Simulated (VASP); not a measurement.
# CdF2 (Fm-3m) in VASP: further runs

CdF2 is run at these levels: LDA; tasks: single point.

Everything below comes from runs of VASP 6.6.1. Logs are shortened: lines on timing, memory, paths and dates and some standing lists are left out, and cuts for length are marked.

### Step 1. The cell of the first run

It takes space group Fm-3m (No. 225, cubic). Conventional cell: a = 5.423 Å, b = 5.423 Å, c = 5.423 Å, α = 90.00°, β = 90.00°, γ = 90.00°. Within 3.1 Å of Cd (site symmetry m-3m) lie 8 F at 2.35 Å. F (site symmetry -43m) has 4 Cd at 2.35 Å and 6 F at 2.71 Å within 3.1 Å.

### Step 2. Single point, LDA

Input file INCAR:

```
SYSTEM = CdF2
PREC = Accurate
ENCUT = 600
EDIFF = 1E-6
ISMEAR = 0
SIGMA = 0.05
LREAL = .FALSE.
LASPH = .TRUE.
NELM = 120
ALGO = Normal
ISIF = 2
LWAVE = .FALSE.
LCHARG = .FALSE.
GGA = CA
NBANDS = 20
GGA_COMPAT = .FALSE.
```

Input file KPOINTS:

```
Automatic mesh
0
G
  6 6 6
  0 0 0
```

Input file POSCAR:

```
CdF2
1.0
    0.0000000000      2.7116987443      2.7116987443
    2.7116987443      0.0000000000      2.7116987443
    2.7116987443      2.7116987443      0.0000000000
Cd F
1 2
Direct
    0.0000000000      0.0000000000      0.0000000000
    0.2500000000      0.2500000000      0.2500000000
    0.7500000000      0.7500000000      0.7500000000
```

Potentials or basis: VASP PAW LDA potentials, release 64 (Cd, F).

On the command line:

```
$ cat potpaw_LDA.64/Cd/POTCAR potpaw_LDA.64/F/POTCAR > POTCAR
$ mpirun -np 1 vasp_std > vasp.out
```

OUTCAR:

```text
SYSTEM = CdF2
   PREC = Accurate
   ENCUT = 600
   EDIFF = 1E-6
   ISMEAR = 0
   LREAL = .FALSE.
   LASPH = .TRUE.
   NELM = 120
   ISIF = 2
   GGA = CA

 ion  position               nearest neighbor table
   1  0.000  0.000  0.000-   2 2.35   3 2.35   3 2.35   3 2.35   3 2.35   2 2.35   2 2.35   2 2.35

   2  0.250  0.250  0.250-   1 2.35   1 2.35   1 2.35   1 2.35
   3  0.750  0.750  0.750-   1 2.35   1 2.35   1 2.35   1 2.35

  LATTYP: Found a face centered cubic cell.
 ALAT       =     5.4233974886

  Lattice vectors:

 A1 = (   0.0000000000,   2.7116987443,   2.7116987443)
 A2 = (   2.7116987443,   0.0000000000,   2.7116987443)
 A3 = (   2.7116987443,   2.7116987443,   0.0000000000)

Analysis of symmetry for initial positions (statically):
=====================================================================
 Subroutine PRICEL returns:
 Original cell was already a primitive cell.

 Routine SETGRP: Setting up the symmetry group for a
 face centered cubic supercell.

 Subroutine GETGRP returns: Found 48 space group operations
 (whereof 48 operations were pure point group operations)
 out of a pool of 48 trial point group operations.

The static configuration has the point symmetry O_h .

Analysis of symmetry for dynamics (positions and initial velocities):
=====================================================================
 Subroutine PRICEL returns:
 Original cell was already a primitive cell.

 Routine SETGRP: Setting up the symmetry group for a
 face centered cubic supercell.

 Subroutine GETGRP returns: Found 48 space group operations
 (whereof 48 operations were pure point group operations)
 out of a pool of 48 trial point group operations.

The dynamic configuration has the point symmetry O_h .

 Subroutine INISYM returns: Found 48 space group operations
 (whereof 48 operations are pure point group operations),
 and found     1 'primitive' translations

----------------------------------------------------------------------------------------

                                     Primitive cell

  volume of cell :      39.8799

  direct lattice vectors                    reciprocal lattice vectors
     0.000000000  2.711698744  2.711698744    -0.184386264  0.184386264  0.184386264
     2.711698744  0.000000000  2.711698744     0.184386264 -0.184386264  0.184386264
     2.711698744  2.711698744  0.000000000     0.184386264  0.184386264 -0.184386264

  length of vectors
     3.834921141  3.834921141  3.834921141     0.319366377  0.319366377  0.319366377

  position of ions in fractional coordinates (direct lattice)
     0.000000000  0.000000000  0.000000000
     0.250000000  0.250000000  0.250000000
     0.750000000  0.750000000  0.750000000

  ion indices of the primitive-cell ions
   primitive index   ion index
                 1           1
                 2           2
                 3           3

----------------------------------------------------------------------------------------

 KPOINTS: Automatic mesh

Automatic generation of k-mesh.
 Grid dimensions read from file:
 generate k-points for:    6    6    6

 Generating k-lattice:

  Cartesian coordinates                     Fractional coordinates (reciprocal lattice)
    -0.030731044  0.030731044  0.030731044     0.166666667  0.000000000  0.000000000
     0.030731044 -0.030731044  0.030731044     0.000000000  0.166666667  0.000000000
     0.030731044  0.030731044 -0.030731044     0.000000000  0.000000000  0.166666667

  Length of vectors
     0.053227730  0.053227730  0.053227730

  Shift w.r.t. Gamma in fractional coordinates (k-lattice)
     0.000000000  0.000000000  0.000000000

 Subroutine IBZKPT returns following result:
 ===========================================

 Found     16 irreducible k-points:

 Following reciprocal coordinates:
            Coordinates               Weight
  0.000000  0.000000  0.000000      1.000000
  0.166667  0.000000  0.000000      8.000000
  0.333333  0.000000  0.000000      8.000000
  0.500000  0.000000  0.000000      4.000000
  0.166667  0.166667  0.000000      6.000000
  0.333333  0.166667  0.000000     24.000000
[... 8 lines left out ...]
 -0.333333  0.333333  0.166667     24.000000
 -0.333333  0.500000  0.166667     12.000000
   k-points           NKPTS =     16   k-points in BZ     NKDIM =     16   number of bands    NBANDS=     20
   number of dos      NEDOS =    301   number of ions     NIONS =      3
   total plane-waves  NPLWV =  32768
   dimension x,y,z NGX =    32 NGY =   32 NGZ =   32
   dimension x,y,z NGXF=    64 NGYF=   64 NGZF=   64
   ions per type =               1   2
   NGX,Y,Z   is equivalent  to a cutoff of  13.87, 13.87, 13.87 a.u.
   NGXF,Y,Z  is equivalent  to a cutoff of  27.74, 27.74, 27.74 a.u.
 SYSTEM =  CdF2
   PREC   = accura    normal or accurate (medium, high low for compatibility)
   ISTART =      0    job   : 0-new  1-cont  2-samecut
   ICHARG =      2    charge: 1-file 2-atom 10-const
   ISPIN  =      1    spin polarized calculation?
   LNONCOLLINEAR =      F non collinear calculations
   LSORBIT =      F    spin-orbit coupling
   LASPH  =      T    aspherical Exc in radial PAW
   ENCUT  =  600.0 eV  44.10 Ry    6.64 a.u.   7.66  7.66  7.66*2*pi/ulx,y,z
   NELM   =    120;   NELMIN=  2; NELMDL= -5     # of ELM steps
   EDIFF  = 0.1E-05   stopping-criterion for ELM
   LREAL  =      F    real-space projection
   EDIFFG = 0.1E-04   stopping-criterion for IOM
   NSW    =      0    number of steps for IOM
   IBRION =     -1    ionic relax: 0-MD 1-quasi-New 2-CG
   NFREE  =      0    steps in history (QN), initial steepest desc. (CG)
   ISIF   =      2    stress and relaxation
   ISYM   =      2    0-nonsym 1-usesym 2-fastsym
   POTIM  = 0.5000    time-step for ionic-motion
   TEBEG  =    0.0;   TEEND  =   0.0 temperature during run
   PSTRESS=    0.0 pullay stress
   NELECT =      26.0000    total number of electrons
   NUPDOWN=      -1.0000    fix difference up-down
   EMIN   =  10.00;   EMAX   =-10.00  energy-range for DOS
   EFERMI =   0.00;   METHOD = LEGACY
   ISMEAR =     0;   SIGMA  =   0.05  broadening in eV -4-tet -1-fermi 0-gaus
   EFERMI_NEDOS =   21; number of points for ismear=-14 and -15
   IALGO  =     38    algorithm
   IMIX   =      4    mixing-type and parameters
     AMIX     =   0.40;   BMIX     =  1.00
[... 54 lines left out ...]
      5      -7.1072      2.00000
      6      -6.2233      2.00000
[... 12 lines left out ...]
     19      16.9370      0.00000
     20      16.9370      0.00000

 k-point     3 :       0.3333    0.0000    0.0000
  band No.  band energies     occupation
      1     -21.8395      2.00000
      2     -21.3020      2.00000
      3      -7.1182      2.00000
      4      -7.1182      2.00000
      5      -6.4203      2.00000
      6      -6.2025      2.00000
[... 12 lines left out ...]
     19      16.1429      0.00000
     20      16.8646      0.00000

 k-point     4 :       0.5000    0.0000    0.0000
  band No.  band energies     occupation
      1     -21.6013      2.00000
      2     -21.5257      2.00000
      3      -7.0566      2.00000
      4      -7.0566      2.00000
      5      -6.1282      2.00000
      6      -6.1282      2.00000
[... 12 lines left out ...]
     19      15.8467      0.00000
     20      16.3379      0.00000

 k-point     5 :       0.1667    0.1667    0.0000
  band No.  band energies     occupation
      1     -22.0367      2.00000
      2     -21.1236      2.00000
      3      -7.2399      2.00000
      4      -7.2399      2.00000
      5      -7.0381      2.00000
      6      -6.3456      2.00000
[... 12 lines left out ...]
     19      17.8444      0.00000
     20      18.0695      0.00000

 k-point     6 :       0.3333    0.1667    0.0000
  band No.  band energies     occupation
      1     -21.8713      2.00000
      2     -21.2644      2.00000
      3      -7.0544      2.00000
      4      -7.0532      2.00000
      5      -6.5327      2.00000
      6      -6.4588      2.00000
[... 12 lines left out ...]
     19      17.4815      0.00000
     20      19.1578      0.00000

 k-point     7 :       0.5000    0.1667    0.0000
  band No.  band energies     occupation
      1     -21.6430      2.00000
      2     -21.4705      2.00000
      3      -6.9840      2.00000
      4      -6.9318      2.00000
      5      -6.2942      2.00000
      6      -6.1384      2.00000
[... 12 lines left out ...]
     19      16.6754      0.00000
     20      19.0061      0.00000

 k-point     8 :      -0.3333    0.1667    0.0000
  band No.  band energies     occupation
      1     -21.7135      2.00000
      2     -21.4071      2.00000
      3      -7.0299      2.00000
      4      -6.9431      2.00000
      5      -6.2998      2.00000
      6      -6.1996      2.00000
[... 12 lines left out ...]
     19      15.8342      0.00000
     20      19.0104      0.00000

 k-point     9 :      -0.1667    0.1667    0.0000
  band No.  band energies     occupation
      1     -21.9340      2.00000
      2     -21.2143      2.00000
      3      -7.1624      2.00000
      4      -7.1362      2.00000
      5      -6.7187      2.00000
      6      -6.3239      2.00000
[... 12 lines left out ...]
     19      15.9321      0.00000
     20      18.6696      0.00000

 k-point    10 :       0.3333    0.3333    0.0000
  band No.  band energies     occupation
      1     -21.7980      2.00000
      2     -21.3122      2.00000
      3      -6.8496      2.00000
      4      -6.8128      2.00000
      5      -6.8128      2.00000
      6      -6.3046      2.00000
[... 12 lines left out ...]
     19      18.0244      0.00000
     20      18.5695      0.00000

 k-point    11 :       0.5000    0.3333    0.0000
  band No.  band energies     occupation
      1     -21.6695      2.00000
      2     -21.4180      2.00000
      3      -7.0129      2.00000
      4      -6.6276      2.00000
      5      -6.4951      2.00000
      6      -6.1359      2.00000
[... 12 lines left out ...]
     19      18.1227      0.00000
     20      18.5492      0.00000

 k-point    12 :      -0.3333    0.3333    0.0000
  band No.  band energies     occupation
      1     -21.5565      2.00000
      2     -21.5357      2.00000
      3      -6.9428      2.00000
      4      -6.6597      2.00000
      5      -6.3189      2.00000
      6      -6.2038      2.00000
[... 12 lines left out ...]
     19      17.1157      0.00000
     20      19.4121      0.00000

 k-point    13 :       0.5000    0.5000    0.0000
  band No.  band energies     occupation
      1     -21.6724      2.00000
      2     -21.4026      2.00000
      3      -7.1990      2.00000
      4      -6.4492      2.00000
      5      -6.4492      2.00000
      6      -6.0808      2.00000
[... 12 lines left out ...]
     19      17.1570      0.00000
     20      19.1351      0.00000

 k-point    14 :       0.5000    0.3333    0.1667
  band No.  band energies     occupation
      1     -21.7193      2.00000
      2     -21.3884      2.00000
      3      -6.9374      2.00000
      4      -6.7937      2.00000
      5      -6.5510      2.00000
      6      -6.2070      2.00000
[... 12 lines left out ...]
     19      17.0132      0.00000
     20      19.0698      0.00000

 k-point    15 :      -0.3333    0.3333    0.1667
  band No.  band energies     occupation
      1     -21.5556      2.00000
      2     -21.5366      2.00000
      3      -6.8856      2.00000
      4      -6.6920      2.00000
      5      -6.3519      2.00000
      6      -6.2725      2.00000
[... 12 lines left out ...]
     19      16.6195      0.00000
     20      19.4939      0.00000

 k-point    16 :      -0.3333    0.5000    0.1667
  band No.  band energies     occupation
      1     -21.6069      2.00000
      2     -21.4721      2.00000
      3      -6.9680      2.00000
      4      -6.4452      2.00000
      5      -6.3856      2.00000
      6      -6.3160      2.00000
[... 12 lines left out ...]
     19      17.8963      0.00000
     20      18.3737      0.00000

------------------------ aborting loop because EDIFF is reached ----------------------------------------

  FORCE on cell =-STRESS in cart. coord.  units (eV):
  Direction    XX          YY          ZZ          XY          YZ          ZX
  --------------------------------------------------------------------------------------
  -------------------------------------------------------------------------------------
  Total       -1.7031787     -1.7031787     -1.7031787      0.0000000     -0.0000000      0.0000000
  in kB      -68.4252642    -68.4252642    -68.4252642      0.0000000     -0.0000000      0.0000000
  external PRESSURE =     -68.4252642 kB  Pullay stress =       0.0000000 kB

 VOLUME and BASIS-vectors are now :
 -----------------------------------------------------------------------------
  energy-cutoff  :      600.00
  volume of cell :       39.88
      direct lattice vectors                 reciprocal lattice vectors
     0.000000000  2.711698744  2.711698744    -0.184386264  0.184386264  0.184386264
     2.711698744  0.000000000  2.711698744     0.184386264 -0.184386264  0.184386264
     2.711698744  2.711698744  0.000000000     0.184386264  0.184386264 -0.184386264

 POSITION                                       TOTAL-FORCE (eV/Angst)
 -----------------------------------------------------------------------------------
      0.00000      0.00000      0.00000        -0.000000      0.000000     -0.000000
      1.35585      1.35585      1.35585        -0.000000     -0.000000     -0.000000
      4.06755      4.06755      4.06755         0.000000      0.000000      0.000000
 -----------------------------------------------------------------------------------
    total drift:                                0.000000     -0.000000      0.000000

  FREE ENERGIE OF THE ION-ELECTRON SYSTEM (eV)
  ---------------------------------------------------
  free  energy   TOTEN  =       -12.6928027433 eV

  energy  without entropy=      -12.6928027433  energy(sigma->0) =      -12.69280274
```

It took 11 s on 1 thread of Intel Xeon 8481C, shared host; peak memory 0.15 GiB.

Results:

| Property | Result |
| --- | --- |
| Free energy | -12.6928 eV |
| Pressure | -6.8 GPa |
| Band gap on the k mesh | 2.75 eV (least direct gap 3.24 eV) |

Levels at points of the mesh, in eV from the valence-band top:
```csv
k point,band 9,band 10,band 11,band 12,band 13,band 14,band 15,band 16,band 17,band 18
"(0.00, 0.00, 0.00)",-0.94,-0.94,-0.49,-0.49,-0.49,2.75,12.24,12.24,12.24,16.97
"(0.50, 0.00, 0.00)",-2.25,-1.81,-1.81,-0.38,-0.38,6.82,8.75,13.99,13.99,17.68
"(0.50, 0.50, 0.00)",-2.93,-2.93,-0.46,-0.07,-0.07,7.62,9.25,11.43,13.78,13.78
```

Caveat: the cell stands under tension.

### Step 3. Single point, LDA

This run uses another cell than the first one, of 12.46 Å³/atom.

Input file INCAR:

```
SYSTEM = CdF2
ALGO     = Normal         ! electronic algorithm
EDIFF    = 1E-6           ! SCF threshold, eV
ENCUT    = 600            ! plane-wave cutoff, eV
GGA_COMPAT= .FALSE.      
ISIF     = 2              ! what is computed and relaxed
ISMEAR   = 0              ! smearing method
LASPH    = .TRUE.         ! aspherical terms in the spheres
LCHARG   = .FALSE.        ! write CHGCAR
LREAL    = .FALSE.        ! projectors in reciprocal space
LWAVE    = .FALSE.        ! write WAVECAR
NBANDS   = 20             ! bands
NELM     = 120            ! most SCF steps
PREC     = Accurate       ! precision mode
SIGMA    = 0.05           ! smearing width, eV
```

Input file KPOINTS:

```
k-points
0
G
  6 6 6
  0 0 0
```

Input file POSCAR:

```
CdF2
1.0
    0.0000000000      2.6536966256      2.6536966256
    2.6536966256      0.0000000000      2.6536966256
    2.6536966256      2.6536966256      0.0000000000
Cd F
1 2
Direct
    0.0000000000      0.0000000000      0.0000000000
    0.2500000000      0.2500000000      0.2500000000
    0.7500000000      0.7500000000      0.7500000000
```

Potentials or basis: VASP PAW LDA potentials, release 64 (Cd, F).

On the command line:

```
$ cat potpaw_LDA.64/Cd/POTCAR potpaw_LDA.64/F/POTCAR > POTCAR
$ mpirun -np 1 vasp_std > vasp.out
```

Wall time 17 s (1 thread of Intel Xeon 8481C, shared host); peak memory 0.15 GiB.

The run converged. Its results:

| Property | Result |
| --- | --- |
| Free energy | -12.7397 eV |
| Pressure | 0.3 GPa |
| Band gap on the k mesh | 2.98 eV (least direct gap 3.38 eV) |

Levels at points of the mesh, in eV from the valence-band top:
```csv
k point,band 11,band 12,band 13,band 14,band 15,band 16
"(0.00, 0.00, 0.00)",-0.40,-0.40,-0.40,2.98,12.53,12.53
"(0.50, 0.00, 0.00)",-2.06,-0.33,-0.33,7.31,8.95,14.55
"(0.50, 0.50, 0.00)",-0.59,-0.08,-0.08,8.14,9.61,11.56
```

### Step 4. Single point, LDA

This run uses another cell than the first one, of 12.39 Å³/atom.

Input file INCAR:

```
ALGO     = Normal         # electronic algorithm
EDIFF    = 1E-6           # SCF threshold, eV
ENCUT    = 600            # plane-wave cutoff, eV
GGA      = CA             # functional
GGA_COMPAT= False        
ISIF     = 2              # what is computed and relaxed
ISMEAR   = 0              # smearing method
LASPH    = True           # aspherical terms in the spheres
LCHARG   = False          # write CHGCAR
LREAL    = False          # projectors in reciprocal space
LWAVE    = False          # write WAVECAR
NBANDS   = 20             # bands
NELM     = 120            # most SCF steps
PREC     = Accurate       # precision mode
SIGMA    = 0.05           # smearing width, eV
```

Input file KPOINTS:

```
k-points
0
Gamma
  6 6 6
```

Input file POSCAR:

```
CdF2
1.0
    0.0000000000      2.6486205152      2.6486205152
    2.6486205152      0.0000000000      2.6486205152
    2.6486205152      2.6486205152      0.0000000000
Cd F
1 2
Direct
    0.0000000000      0.0000000000      0.0000000000
    0.2500000000      0.2500000000      0.2500000000
    0.7500000000      0.7500000000      0.7500000000
```

On the command line:

```
$ cat potpaw_LDA.64/Cd/POTCAR potpaw_LDA.64/F/POTCAR > POTCAR
$ mpirun -np 1 vasp_std > vasp.out
```

Run time: 29 s. Hardware: 1 thread of Intel Xeon 8481C, shared host; peak memory 0.15 GiB.

Results (log left out):

- Free energy: -12.7381 eV
- Pressure: 1.1 GPa
- Band gap on the k mesh: 3.00 eV (least direct gap 3.39 eV)

Levels at points of the mesh, in eV from the valence-band top:
| k point | band 10 | band 11 | band 12 | band 13 | band 14 | band 15 | band 16 | band 17 |
| --- | --- | --- | --- | --- | --- | --- | --- | --- |
| (0.00, 0.00, 0.00) | -1.13 | -0.39 | -0.39 | -0.39 | 3.00 | 12.56 | 12.56 | 12.56 |
| (0.50, 0.00, 0.00) | -2.09 | -2.09 | -0.33 | -0.33 | 7.36 | 8.97 | 14.60 | 14.60 |
| (0.50, 0.50, 0.00) | -3.15 | -0.60 | -0.08 | -0.08 | 8.19 | 9.64 | 11.57 | 14.41 |

### Step 5. The runs side by side

```tsv
cell	gap on the mesh (eV)	pressure (GPa)
a = 3.835 Å, angles 60.0°, 3 atoms	2.75	-6.8
a = 3.753 Å, angles 60.0°, 3 atoms	2.98	0.3
a = 3.746 Å, angles 60.0°, 3 atoms	3.00	1.1
```

Alike in all rows: task single point; level LDA; potentials or basis VASP PAW LDA potentials, release 64 (Cd, F); no spin polarisation; k mesh 6 × 6 × 6; cutoff (eV) 600; smearing gaussian 0.05 eV.

Caveats: the cell stands under tension (at least some runs).

Absolute energies hang on the potentials; compare differences alone.
